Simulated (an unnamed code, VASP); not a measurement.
## One calculation of TeO4, two programs

```
CELL_PARAMETERS angstrom
-2.42705 2.42705 2.42705
2.42705 -2.42705 2.42705
2.42705 2.42705 -2.42705
ATOMIC_POSITIONS crystal
Te 0.00000 0.00000 0.00000
O 0.50000 0.50000 0.50000
O 0.00000 0.00000 0.50000
O 0.00000 0.50000 0.00000
O 0.50000 0.00000 0.00000
```

Alike in both runs: functional PBE; k mesh 4 × 4 × 4; occupations gaussian, width 0.2 eV; no spin polarisation.

The unnamed code relaxed the structure, and its values are those at the end. VASP's run is a single point on that final structure, the one shown.

|  | VASP | unnamed code |
| --- | --- | --- |
| version | VASP 6.6.1 | unnamed code |
| potentials or method | VASP PAW PBE potentials, release 64 (Te, O) | scalar-relativistic, plane waves, PAW |
| plane-wave cutoff (eV) | 600 | 420 |
| valence electrons in the cell | 30 | 40 |

|  | VASP | unnamed code | unnamed code less VASP |
| --- | --- | --- | --- |
| gap on the k mesh at the Fermi level (eV) | none | none | - |
| pressure (GPa) | -1.0 | 0.0 | +1.02 |

A gap of «none» marks a metal or a gap that the smearing closes. VASP's potentials hold 30 valence electrons a cell and the unnamed code's 40, so a difference there can come from the potentials and not from the codes.

The k mesh is coarse, so the values compare programs but aren't converged. Neither program's run includes spin-orbit coupling.

How long it took:

- unnamed code: 10 s of wall time on 1 thread of an AMD EPYC 7R43 (Zen 3), started by `dft run input.yaml --threads 1 --pin off --max-ram 2560MiB --backend cpu --events-out ev --progress --plain --runs-dir out`.

Each run was timed once on a shared host, so it is rough. The unnamed code's time covers its whole relaxation, of 8 steps. The unnamed code was a development build. These times show the scale of the cost.
